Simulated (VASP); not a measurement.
# Ir (Fm-3m) in VASP: a series of runs, part 2 of 2

VASP 6.6.1. Earlier steps stand in the parts before.

**4. Single point, PBEsol**

This run uses another cell than the first one, of 13.70 Å³/atom.

INCAR

```
SYSTEM = Ir
ALGO = Normal ; EDIFF = 1E-6
ENCUT = 520 ; GGA = PS
ISIF = 2 ; ISMEAR = -1
LASPH = .True. ; LCHARG = .False.
LREAL = .False. ; LWAVE = .False.
NBANDS = 10 ; NELM = 80
PREC = Accurate ; SIGMA = 0.05
```

KPOINTS

```
k-points
0
Gamma
  12 12 12
  0 0 0
```

POSCAR

```
Ir
1.0
    0.0000000000      1.8989919510      1.8989919510
    1.8989919510      0.0000000000      1.8989919510
    1.8989919510      1.8989919510      0.0000000000
Ir
1
Direct
    0.0000000000      0.0000000000      0.0000000000
```

Potentials or basis: VASP PAW PBE potentials, release 64 (Ir).

Command:

```sh
cat potpaw_PBE.64/Ir/POTCAR > POTCAR
mpirun -np 1 vasp_std > vasp.out
```

OUTCAR:

```text
SYSTEM = Ir
   EDIFF = 1E-6
   ENCUT = 520
   GGA = PS
   ISIF = 2
   ISMEAR = -1
   LASPH = .True.
   LREAL = .False.
   NELM = 80
   PREC = Accurate

 ion  position               nearest neighbor table
   1  0.000  0.000  0.000-

  LATTYP: Found a face centered cubic cell.
 ALAT       =     3.7979839020

  Lattice vectors:

 A1 = (   0.0000000000,   1.8989919510,   1.8989919510)
 A2 = (   1.8989919510,   0.0000000000,   1.8989919510)
 A3 = (   1.8989919510,   1.8989919510,   0.0000000000)

Analysis of symmetry for initial positions (statically):
=====================================================================
 Subroutine PRICEL returns:
 Original cell was already a primitive cell.

 Routine SETGRP: Setting up the symmetry group for a
 face centered cubic supercell.

 Subroutine GETGRP returns: Found 48 space group operations
 (whereof 48 operations were pure point group operations)
 out of a pool of 48 trial point group operations.

The static configuration has the point symmetry O_h .

Analysis of symmetry for dynamics (positions and initial velocities):
=====================================================================
 Subroutine PRICEL returns:
 Original cell was already a primitive cell.

 Routine SETGRP: Setting up the symmetry group for a
 face centered cubic supercell.

 Subroutine GETGRP returns: Found 48 space group operations
 (whereof 48 operations were pure point group operations)
 out of a pool of 48 trial point group operations.

The dynamic configuration has the point symmetry O_h .

 Subroutine INISYM returns: Found 48 space group operations
 (whereof 48 operations are pure point group operations),
 and found     1 'primitive' translations

----------------------------------------------------------------------------------------

[... 111 lines left out ...]
  volume/ion in A,a.u.               =      13.70        92.43
  Fermi-wavevector in a.u.,A,eV,Ry     =   1.423276  2.689602 27.561531  2.025715
  Thomas-Fermi vector in A             =   2.543891
   LORBIT       =      0    0 simple, 1 ext, 2 COOP (PROOUT), +10 PAW based schemes
   GGA     = PS    functional components
   LHFCALC =     F    Hartree Fock is set to
   AEXX    =    0.0000 exact exchange contribution
   IVDW    =     0    specifies the selected vdW correction
   LEPSILON=     F    determine dielectric tensor
   LRPA    =     F    only Hartree local field effects (RPA)
 non-spin polarized calculation
  energy-cutoff  :      520.00
  volume of cell :       13.70
 maximum number of plane-waves:       380
   NGX =  9   NGY =  9   NGZ =  9

 number of electron       9.0000001 magnetization

 Free energy of the ion-electron system (eV)
  ---------------------------------------------------
  ext. energy  EPLUGINS =         0.00000000
  ---------------------------------------------------
  free energy    TOTEN  =        -9.82787281 eV

  energy without entropy =       -9.82333197  energy(sigma->0) =       -9.82560239

 E-fermi :  10.8593     XC(G=0): -14.2932

 val. band max:       10.8336121422   @ k =   0.3333   0.0833   0.0000
 cond. band min:      10.8594074302   @ k =  -0.2500   0.0833   0.0000
 fundamental gap:      0.0257952880
 Fermi energy:        10.8593207242

 k-point     1 :       0.0000    0.0000    0.0000
  band No.  band energies     occupation
      1      -0.7263      2.00000
      2       6.7158      2.00000
      3       6.7158      2.00000
      4       6.7158      2.00000
      5       9.5708      2.00000
      6       9.5708      2.00000
      7      25.0724      0.00000
      8      30.8372      0.00000
      9      30.8372      0.00000
     10      30.8372      0.00000
[... 287 lines left out ...]
 k-point    24 :      -0.4167    0.1667    0.0000
  band No.  band energies     occupation
      1       3.3073      2.00000
      2       5.7987      2.00000
      3       7.4747      2.00000
      4       7.6568      2.00000
      5      11.3013      0.00029
      6      14.7097      0.00000
      7      18.3226      0.00000
      8      26.2491      0.00000
      9      28.6438      0.00000
     10      30.7292      0.00000

 [... further k-points ...]

------------------------ aborting loop because EDIFF is reached ----------------------------------------

  FORCE on cell =-STRESS in cart. coord.  units (eV):
  Direction    XX          YY          ZZ          XY          YZ          ZX
  --------------------------------------------------------------------------------------
  -------------------------------------------------------------------------------------
  Total        0.9624448      0.9624448      0.9624448      0.0000000      0.0000000     -0.0000000
  in kB      112.5866899    112.5866899    112.5866899      0.0000000      0.0000000     -0.0000000
  external PRESSURE =     112.5866899 kB  Pullay stress =       0.0000000 kB

 VOLUME and BASIS-vectors are now :
 -----------------------------------------------------------------------------
  energy-cutoff  :      520.00
  volume of cell :       13.70
      direct lattice vectors                 reciprocal lattice vectors
     0.000000000  1.898991951  1.898991951    -0.263297588  0.263297588  0.263297588
     1.898991951  0.000000000  1.898991951     0.263297588 -0.263297588  0.263297588
     1.898991951  1.898991951  0.000000000     0.263297588  0.263297588 -0.263297588

 POSITION                                       TOTAL-FORCE (eV/Angst)
 -----------------------------------------------------------------------------------
      0.00000      0.00000      0.00000        -0.000000     -0.000000     -0.000000
 -----------------------------------------------------------------------------------
    total drift:                                0.000000      0.000000      0.000000

  FREE ENERGIE OF THE ION-ELECTRON SYSTEM (eV)
  ---------------------------------------------------
  free  energy   TOTEN  =        -9.8278728122 eV

  energy  without entropy=       -9.8233319706  energy(sigma->0) =       -9.82560239
```

OSZICAR:

```text
N       E                     dE             d eps       ncg     rms          rms(c)
DAV:   1     0.473255016020E+02    0.47326E+02   -0.44307E+03  1456   0.832E+02
DAV:   2    -0.953518961125E+01   -0.56861E+02   -0.54093E+02  1468   0.199E+02
DAV:   3    -0.104397219593E+02   -0.90453E+00   -0.90306E+00  1690   0.301E+01
DAV:   4    -0.104480929008E+02   -0.83709E-02   -0.83693E-02  1630   0.275E+00
DAV:   5    -0.104482573636E+02   -0.16446E-03   -0.16446E-03  1666   0.360E-01    0.172E+01
DAV:   6    -0.993738766770E+01    0.51087E+00   -0.84383E-01  1620   0.113E+01    0.692E+00
DAV:   7    -0.983523929898E+01    0.10215E+00   -0.28855E-01  1712   0.603E+00    0.143E+00
DAV:   8    -0.983380811456E+01    0.14312E-02   -0.19874E-03  1556   0.442E-01    0.128E+00
DAV:   9    -0.982790337410E+01    0.59047E-02   -0.30749E-03  1588   0.811E-01    0.513E-02
DAV:  10    -0.982787135663E+01    0.32017E-04   -0.32726E-05  2122   0.709E-02    0.318E-02
DAV:  11    -0.982787276545E+01   -0.14088E-05   -0.20106E-06  1552   0.104E-02    0.523E-03
DAV:  12    -0.982787281220E+01   -0.46748E-07   -0.41377E-08   770   0.233E-03
   1 F= -.98278728E+01 E0= -.98256024E+01  d E =-.454084E-02
```

stdout:

```text
POSCAR found type information on POSCAR Ir
 POSCAR found :  1 types and       1 ions
 scaLAPACK will be used
 -----------------------------------------------------------------------------
|                                                                             |
|                                                                             |
|     You enforced a specific xc type in the INCAR file but a different       |
|     I HOPE YOU KNOW WHAT YOU ARE DOING!                                     |
|                                                                             |
 -----------------------------------------------------------------------------

 LDA part: xc-table for (Slater+PW92), standard interpolation
 POSCAR, INCAR and KPOINTS ok, starting setup
 FFT: planning ... GRIDC
 FFT: planning ... GRID_SOFT
 FFT: planning ... GRID
 WAVECAR not read
 entering main loop
```

Wall time 5.5 s (1 thread of Intel Xeon 6975P-C (Granite Rapids), shared host); peak memory 0.13 GiB.

Results:

```yaml
Free_energy: -9.8279 eV
Pressure: 11.3 GPa
Band_gap_on_the_k_mesh: zero (an odd number of electrons rules out a gap without spin polarisation)
```

Caveat: the cell stands under pressure; the PAW data sets were made with another functional, which shifts forces and pressure a little; spin-orbit coupling is left out, which moves the levels of the heavy elements.

**5. Single point, PBEsol**

This run uses another cell than the first one, of 13.40 Å³/atom.

INCAR

```
  PREC = Accurate
  ENCUT = 520
  EDIFF = 1E-6
  ISMEAR = -1
  SIGMA = 0.05
  LREAL = F
  LASPH = T
  NELM = 100
  ALGO = Normal
  ISIF = 2
  LWAVE = F
  LCHARG = T
  GGA = PS
  LELF = T
  LVHAR = T
  NBANDS = 10
```

KPOINTS

```
regular mesh
0
Gamma
  12 12 12
```

POSCAR

```
Ir
1.0
    0.0000000000      1.8852477993      1.8852477993
    1.8852477993      0.0000000000      1.8852477993
    1.8852477993      1.8852477993      0.0000000000
Ir
1
Direct
    0.0000000000      0.0000000000      0.0000000000
```

Command:

```sh
cat potpaw_PBE.64/Ir/POTCAR > POTCAR
mpirun -np 1 vasp_std > vasp.out
```

Run time: 5.4 s. Hardware: 1 thread of Intel Xeon 6975P-C (Granite Rapids), shared host; peak memory 0.13 GiB.

It converged, with:

| Property | Result |
| --- | --- |
| Free energy | -9.7977 eV |
| Pressure | 21.5 GPa |
| Band gap on the k mesh | zero (an odd number of electrons rules out a gap without spin polarisation) |

Levels at points of the mesh, in eV from the Fermi level:
| k point | band 1 | band 2 | band 3 | band 4 | band 5 | band 6 | band 7 | band 8 | band 9 |
| --- | --- | --- | --- | --- | --- | --- | --- | --- | --- |
| (0.00, 0.00, 0.00) | -11.83 | -4.29 | -4.29 | -4.29 | -1.33 | -1.33 | 14.16 | 20.05 | 20.05 |
| (0.50, 0.00, 0.00) | -8.78 | -4.40 | -4.40 | -1.00 | 0.96 | 0.96 | 7.76 | 13.69 | 20.19 |
| (0.50, 0.50, 0.00) | -8.64 | -8.03 | 0.93 | 1.59 | 1.59 | 1.61 | 11.19 | 11.88 | 11.88 |

Caveat: the cell stands under pressure; the PAW data sets were made with another functional, which shifts forces and pressure a little; spin-orbit coupling is left out, which moves the levels of the heavy elements.

**6. Summary**

```tsv
cell	k mesh	gap on the mesh (eV)	pressure (GPa)
a = 2.709 Å, angles 60.0°, 1 atom	9 × 9 × 9	none	0.2
a = 2.696 Å, angles 60.0°, 1 atom	12 × 12 × 12	none	6.2
a = 2.686 Å, angles 60.0°, 1 atom	12 × 12 × 12	none	11.3
a = 2.666 Å, angles 60.0°, 1 atom	12 × 12 × 12	none	21.5
```

Alike in all rows: task single point; level PBEsol; potentials or basis VASP PAW PBE potentials, release 64 (Ir); no spin polarisation; cutoff (eV) 520; smearing fermi-dirac 0.05 eV.

Caveats: the PAW data sets were made with another functional, which shifts forces and pressure a little; spin-orbit coupling is left out, which moves the levels of the heavy elements; the cell stands under pressure (at least some runs).

Total energies depend on the potentials used, so only differences within one code and one set of settings carry meaning.

The gap in the log of VASP goes by the Fermi energy; the results here count the filled bands.